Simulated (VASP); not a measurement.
# RaB (P-6m2) in VASP: notebook, part 2 of 2

VASP 6.6.1. Earlier steps stand in the parts before.

### 5 Single point, PBEsol (37.40 Å³/atom)

This run uses another cell than the first one, of 37.40 Å³/atom.

File INCAR:

```
SYSTEM = RaB
PREC = Accurate
ENCUT = 500
EDIFF = 1E-6
ISMEAR = 0
SIGMA = 0.05
LREAL = .FALSE.
LASPH = .TRUE.
NELM = 120
ALGO = Normal
ISIF = 2
LWAVE = .FALSE.
LCHARG = .TRUE.
GGA = PS
LELF = .TRUE.
LVHAR = .TRUE.
NBANDS = 14
GGA_COMPAT = .FALSE.
```

File KPOINTS:

```
regular mesh
0
G
  6 6 4
  0 0 0
```

File POSCAR:

```
RaB
1.0
    4.5510038562      0.0000000000      0.0000000000
   -2.2755019281      3.9412849522      0.0000000000
    0.0000000000      0.0000000000      4.1706297423
Ra B
1 1
Direct
    0.0000000000      0.0000000000      0.0000000000
    0.6666666667      0.3333333333      0.5000000000
```

Potentials or basis: VASP PAW PBE potentials, release 64 (Ra_sv, B).

Run with:

```console
> cat potpaw_PBE.64/Ra_sv/POTCAR potpaw_PBE.64/B/POTCAR > POTCAR
> mpirun -np 1 vasp_std > vasp.out
```

OUTCAR:

```text
SYSTEM = RaB
   PREC = Accurate
   ENCUT = 500
   EDIFF = 1E-6
   ISMEAR = 0
   LREAL = .FALSE.
   LASPH = .TRUE.
   NELM = 120
   ISIF = 2
   GGA = PS

 ion  position               nearest neighbor table
   1  0.000  0.000  0.000-
   2  0.667  0.333  0.500-

  LATTYP: Found a hexagonal cell.
 ALAT       =     4.5510038562
 C/A-ratio  =     0.9164197338

  Lattice vectors:

 A1 = (   4.5510038562,   0.0000000000,   0.0000000000)
 A2 = (  -2.2755019281,   3.9412849522,   0.0000000000)
 A3 = (   0.0000000000,   0.0000000000,   4.1706297423)

Analysis of symmetry for initial positions (statically):
=====================================================================
 Subroutine PRICEL returns:
 Original cell was already a primitive cell.

 Routine SETGRP: Setting up the symmetry group for a
 hexagonal supercell.

 Subroutine GETGRP returns: Found 12 space group operations
 (whereof 12 operations were pure point group operations)
 out of a pool of 24 trial point group operations.

The static configuration has the point symmetry D_3h.

Analysis of symmetry for dynamics (positions and initial velocities):
=====================================================================
 Subroutine PRICEL returns:
 Original cell was already a primitive cell.

 Routine SETGRP: Setting up the symmetry group for a
 hexagonal supercell.

 Subroutine GETGRP returns: Found 12 space group operations
 (whereof 12 operations were pure point group operations)
 out of a pool of 24 trial point group operations.

The dynamic configuration has the point symmetry D_3h.

 Subroutine INISYM returns: Found 12 space group operations
 (whereof 12 operations are pure point group operations),
 and found     1 'primitive' translations

----------------------------------------------------------------------------------------

                                     Primitive cell

  volume of cell :      74.8078

  direct lattice vectors                    reciprocal lattice vectors
     4.551003856  0.000000000  0.000000000     0.219731741  0.126862180  0.000000000
    -2.275501928  3.941284952  0.000000000     0.000000000  0.253724359  0.000000000
     0.000000000  0.000000000  4.170629742     0.000000000  0.000000000  0.239771944

  length of vectors
     4.551003856  4.551003856  4.170629742     0.253724359  0.253724359  0.239771944

  position of ions in fractional coordinates (direct lattice)
     0.000000000  0.000000000  0.000000000
     0.666666667  0.333333333  0.500000000

  ion indices of the primitive-cell ions
   primitive index   ion index
                 1           1
                 2           2

----------------------------------------------------------------------------------------

 KPOINTS: regular mesh

Automatic generation of k-mesh.
 Grid dimensions read from file:
 generate k-points for:    6    6    4

 Generating k-lattice:

  Cartesian coordinates                     Fractional coordinates (reciprocal lattice)
     0.036621957  0.021143697  0.000000000     0.166666667  0.000000000  0.000000000
     0.000000000  0.042287393  0.000000000     0.000000000  0.166666667  0.000000000
     0.000000000  0.000000000  0.059942986     0.000000000  0.000000000  0.250000000

  Length of vectors
     0.042287393  0.042287393  0.059942986

  Shift w.r.t. Gamma in fractional coordinates (k-lattice)
     0.000000000  0.000000000  0.000000000

 Subroutine IBZKPT returns following result:
 ===========================================

 Found     21 irreducible k-points:

 Following reciprocal coordinates:
            Coordinates               Weight
  0.000000  0.000000  0.000000      1.000000
  0.166667  0.000000  0.000000      6.000000
  0.333333 -0.000000  0.000000      6.000000
  0.500000  0.000000  0.000000      3.000000
  0.166667  0.166667  0.000000      6.000000
  0.333333  0.166667  0.000000     12.000000
[... 13 lines left out ...]
  0.333333  0.166667  0.500000     12.000000
  0.333333  0.333333  0.500000      2.000000
   k-points           NKPTS =     21   k-points in BZ     NKDIM =     21   number of bands    NBANDS=     14
   number of dos      NEDOS =    301   number of ions     NIONS =      2
   total plane-waves  NPLWV =  38880
   dimension x,y,z NGX =    36 NGY =   36 NGZ =   30
   dimension x,y,z NGXF=    72 NGYF=   72 NGZF=   60
   ions per type =               1   1
   NGX,Y,Z   is equivalent  to a cutoff of  13.15, 13.15, 11.96 a.u.
   NGXF,Y,Z  is equivalent  to a cutoff of  26.30, 26.30, 23.92 a.u.
 SYSTEM =  RaB
   PREC   = accura    normal or accurate (medium, high low for compatibility)
   ISTART =      0    job   : 0-new  1-cont  2-samecut
   ICHARG =      2    charge: 1-file 2-atom 10-const
   ISPIN  =      1    spin polarized calculation?
   LNONCOLLINEAR =      F non collinear calculations
   LSORBIT =      F    spin-orbit coupling
   LASPH  =      T    aspherical Exc in radial PAW
   ENCUT  =  500.0 eV  36.75 Ry    6.06 a.u.   8.30  8.30  7.60*2*pi/ulx,y,z
   NELM   =    120;   NELMIN=  2; NELMDL= -5     # of ELM steps
   EDIFF  = 0.1E-05   stopping-criterion for ELM
   LREAL  =      F    real-space projection
   EDIFFG = 0.1E-04   stopping-criterion for IOM
   NSW    =      0    number of steps for IOM
   IBRION =     -1    ionic relax: 0-MD 1-quasi-New 2-CG
   NFREE  =      0    steps in history (QN), initial steepest desc. (CG)
   ISIF   =      2    stress and relaxation
   ISYM   =      2    0-nonsym 1-usesym 2-fastsym
   POTIM  = 0.5000    time-step for ionic-motion
   TEBEG  =    0.0;   TEEND  =   0.0 temperature during run
   PSTRESS=    0.0 pullay stress
   NELECT =      13.0000    total number of electrons
   NUPDOWN=      -1.0000    fix difference up-down
   EMIN   =  10.00;   EMAX   =-10.00  energy-range for DOS
   EFERMI =   0.00;   METHOD = LEGACY
   ISMEAR =     0;   SIGMA  =   0.05  broadening in eV -4-tet -1-fermi 0-gaus
   EFERMI_NEDOS =   21; number of points for ismear=-14 and -15
   IALGO  =     38    algorithm
   IMIX   =      4    mixing-type and parameters
     AMIX     =   0.40;   BMIX     =  1.00
     AMIX_MAG =   1.60;   BMIX_MAG =  1.00
  volume/ion in A,a.u.               =      37.40       252.41
  Fermi-wavevector in a.u.,A,eV,Ry     =   0.913567  1.726391 11.355485  0.834605
  Thomas-Fermi vector in A             =   2.038093
   LORBIT       =      0    0 simple, 1 ext, 2 COOP (PROOUT), +10 PAW based schemes
   GGA     = PS    functional components
   LHFCALC =     F    Hartree Fock is set to
   AEXX    =    0.0000 exact exchange contribution
   IVDW    =     0    specifies the selected vdW correction
   LEPSILON=     F    determine dielectric tensor
   LRPA    =     F    only Hartree local field effects (RPA)
 non-spin polarized calculation
 Gauss-broadening in eV      SIGMA  =   0.05
  energy-cutoff  :      500.00
  volume of cell :       74.81
 maximum number of plane-waves:      1929
 NGX is ok and might be reduce to    36
   NGX = 17   NGY = 17   NGZ = 15

 number of electron      13.0000001 magnetization

 Free energy of the ion-electron system (eV)
  ---------------------------------------------------
  ext. energy  EPLUGINS =         0.00000000
  ---------------------------------------------------
  free energy    TOTEN  =        -5.67797240 eV

  energy without entropy =       -5.67522437  energy(sigma->0) =       -5.67659838

 E-fermi :   2.2519     XC(G=0):  -8.3328

 val. band max:        2.2498409754   @ k =   0.3333  -0.0000   0.5000
 cond. band min:       2.2771606344   @ k =   0.3333   0.3333   0.2500
 fundamental gap:      0.0273196590
 Fermi energy:         2.2519259394

 k-point     1 :       0.0000    0.0000    0.0000
  band No.  band energies     occupation
      1     -27.5841      2.00000
      2      -9.1100      2.00000
      3      -9.1100      2.00000
      4      -9.0270      2.00000
      5      -3.8199      2.00000
      6       2.6002      0.00000
      7       2.6002      0.00000
      8       3.4224      0.00000
      9       3.6329      0.00000
     10       4.6134      0.00000
     11       7.1923      0.00000
     12       7.1923      0.00000
     13       8.5066      0.00000
     14       8.5066      0.00000
[... 326 lines left out ...]
      1     -27.5287      2.00000
      2      -9.6859      2.00000
      3      -9.4128      2.00000
      4      -9.3644      2.00000
      5      -2.8869      2.00000
      6       0.9928      2.00000
      7       1.9817      2.00000
      8       3.2585      0.00000
      9       5.2185      0.00000
     10       6.9111      0.00000
     11       7.5700      0.00000
     12       8.0040      0.00000
     13       9.4809      0.00000
     14       9.4923      0.00000

------------------------ aborting loop because EDIFF is reached ----------------------------------------

  FORCE on cell =-STRESS in cart. coord.  units (eV):
  Direction    XX          YY          ZZ          XY          YZ          ZX
  --------------------------------------------------------------------------------------
  -------------------------------------------------------------------------------------
  Total       -1.9060645     -1.9060645     -2.1727071      0.0000000      0.0000000      0.0000000
  in kB      -40.8226779    -40.8226779    -46.5334326      0.0000000      0.0000000      0.0000000
  external PRESSURE =     -42.7262628 kB  Pullay stress =       0.0000000 kB

 VOLUME and BASIS-vectors are now :
 -----------------------------------------------------------------------------
  energy-cutoff  :      500.00
  volume of cell :       74.81
      direct lattice vectors                 reciprocal lattice vectors
     4.551003856  0.000000000  0.000000000     0.219731741  0.126862180  0.000000000
    -2.275501928  3.941284952  0.000000000     0.000000000  0.253724359  0.000000000
     0.000000000  0.000000000  4.170629742     0.000000000  0.000000000  0.239771944

 POSITION                                       TOTAL-FORCE (eV/Angst)
 -----------------------------------------------------------------------------------
      0.00000      0.00000      0.00000        -0.000000      0.000000      0.000000
      2.27550      1.31376      2.08531         0.000000      0.000000      0.000000
 -----------------------------------------------------------------------------------
    total drift:                               -0.000000      0.000000      0.000000

  FREE ENERGIE OF THE ION-ELECTRON SYSTEM (eV)
  ---------------------------------------------------
  free  energy   TOTEN  =        -5.6779723964 eV

  energy  without entropy=       -5.6752243683  energy(sigma->0) =       -5.67659838
```

stdout:

```text
POSCAR found type information on POSCAR RaB
 POSCAR found :  2 types and       2 ions
 scaLAPACK will be used
 -----------------------------------------------------------------------------
|                                                                             |
|                                                                             |
|     You enforced a specific xc type in the INCAR file but a different       |
|     I HOPE YOU KNOW WHAT YOU ARE DOING!                                     |
|                                                                             |
 -----------------------------------------------------------------------------

 LDA part: xc-table for (Slater+PW92), standard interpolation
 POSCAR, INCAR and KPOINTS ok, starting setup
 FFT: planning ... GRIDC
 FFT: planning ... GRID_SOFT
 FFT: planning ... GRID
 WAVECAR not read
 entering main loop
```

Wall time 20 s (1 thread of AMD EPYC 7R13 (Zen 3), shared host); peak memory 0.17 GiB.

What came out:

* Free energy: -5.6780 eV
* Pressure: -4.3 GPa
* Band gap on the k mesh: zero (an odd number of electrons rules out a gap without spin polarisation)

Stress tensor (GPa, compression positive):
```
-4.08  0.00  0.00
 0.00 -4.08  0.00
 0.00  0.00 -4.65
```

Levels at points of the mesh, in eV from the Fermi level:
| k point | band 2 | band 3 | band 4 | band 5 | band 6 | band 7 | band 8 | band 9 | band 10 | band 11 |
| --- | --- | --- | --- | --- | --- | --- | --- | --- | --- | --- |
| (0.00, 0.00, 0.00) | -11.36 | -11.36 | -11.28 | -6.07 | 0.35 | 0.35 | 1.17 | 1.38 | 2.36 | 4.94 |
| (0.50, 0.00, 0.00) | -11.98 | -11.50 | -11.20 | -4.93 | -1.40 | 0.60 | 0.91 | 1.39 | 4.90 | 5.49 |
| (0.00, 0.00, 0.50) | -12.15 | -11.27 | -11.27 | -4.54 | -1.97 | 0.62 | 0.62 | 3.38 | 3.38 | 3.86 |
| (0.50, 0.00, 0.50) | -11.96 | -11.80 | -11.39 | -5.12 | -0.70 | -0.22 | -0.12 | 2.74 | 4.61 | 6.67 |

Caveat: the k points lie up to 0.38 Å⁻¹ apart, too coarse for converged energies and pressures of a metal; the PAW data sets were made with another functional, which shifts forces and pressure a little; spin-orbit coupling is left out, which moves the levels of the heavy elements; an odd number of electrons without spin polarisation forces a metal; a magnetic or distorted state may lie lower.

### 6 Single point, PBEsol

This run uses another cell than the first one, of 38.57 Å³/atom.

File INCAR:

```
PREC = Accurate
ENCUT = 500
EDIFF = 1E-6
ISMEAR = 0
SIGMA = 0.05
LREAL = False
LASPH = True
NELM = 120
ALGO = Normal
ISIF = 2
LWAVE = False
LCHARG = False
GGA = PS
NBANDS = 14
GGA_COMPAT = False
```

File KPOINTS:

```
regular mesh
0
Gamma
  6 6 4
```

File POSCAR:

```
RaB
1.0
    4.5979265816      0.0000000000      0.0000000000
   -2.2989632908      3.9819212244      0.0000000000
    0.0000000000      0.0000000000      4.2136306538
Ra B
1 1
Direct
    0.0000000000      0.0000000000      0.0000000000
    0.6666666667      0.3333333333      0.5000000000
```

Potentials or basis: VASP PAW PBE potentials, release 64 (Ra_sv, B).

Run with:

```console
> cat potpaw_PBE.64/Ra_sv/POTCAR potpaw_PBE.64/B/POTCAR > POTCAR
> mpirun -np 1 vasp_std > vasp.out
```

Wall time 20 s (1 thread of AMD EPYC 7R13 (Zen 3), shared host); peak memory 0.18 GiB.

Results (log left out):

| Item | Value |
| --- | --- |
| Free energy | -5.6138 eV |
| Pressure | -4.5 GPa |
| Band gap on the k mesh | zero (an odd number of electrons rules out a gap without spin polarisation) |

Stress tensor (GPa, compression positive):
```
-4.38  0.00  0.00
 0.00 -4.38  0.00
 0.00  0.00 -4.88
```

Levels at points of the mesh, in eV from the Fermi level:
```
           k point  band 2  band 3  band 4  band 5  band 6  band 7  band 8  band 9  band 10  band 11
(0.00, 0.00, 0.00)  -11.44  -11.44  -11.36   -6.02    0.36    0.36    1.17    1.34     2.26     4.84
(0.50, 0.00, 0.00)  -12.00  -11.56  -11.29   -4.95   -1.39    0.60    0.87    1.39     4.79     5.34
(0.00, 0.00, 0.50)  -12.15  -11.36  -11.36   -4.59   -1.93    0.62    0.62    3.33     3.33     3.80
(0.50, 0.00, 0.50)  -11.98  -11.83  -11.46   -5.10   -0.69   -0.22   -0.09    2.65     4.49     6.50
```

Caveat: the k points lie up to 0.37 Å⁻¹ apart, too coarse for converged energies and pressures of a metal; the PAW data sets were made with another functional, which shifts forces and pressure a little; spin-orbit coupling is left out, which moves the levels of the heavy elements; an odd number of electrons without spin polarisation forces a metal; a magnetic or distorted state may lie lower.

### 7 Summary

| cell | gap on the mesh (eV) | pressure (GPa) |
| --- | --- | --- |
| a = 4.426, b = 4.426, c = 3.980 Å, angles 90.0, 90.0, 120.0°, 2 atoms | none | -3.2 |
| a = 4.488, b = 4.488, c = 3.974 Å, angles 90.0, 90.0, 120.0°, 2 atoms | none | -3.6 |
| a = 4.502, b = 4.502, c = 4.049 Å, angles 90.0, 90.0, 120.0°, 2 atoms | none | -3.8 |
| a = 4.551, b = 4.551, c = 4.171 Å, angles 90.0, 90.0, 120.0°, 2 atoms | none | -4.3 |
| a = 4.598, b = 4.598, c = 4.214 Å, angles 90.0, 90.0, 120.0°, 2 atoms | none | -4.5 |

Alike in all rows: task single point; level PBEsol; potentials or basis VASP PAW PBE potentials, release 64 (Ra_sv, B); no spin polarisation; k mesh 6 × 6 × 4; cutoff (eV) 500; smearing gaussian 0.05 eV.

Caveats: all runs use coarse meshes; the PAW data sets were made with another functional, which shifts forces and pressure a little; spin-orbit coupling is left out, which moves the levels of the heavy elements; an odd number of electrons without spin polarisation forces a metal; a magnetic or distorted state may lie lower.

Total energies depend on the potentials used, so only differences within one code and one set of settings carry meaning.

The gap in the log of VASP goes by the Fermi energy; the results here count the filled bands.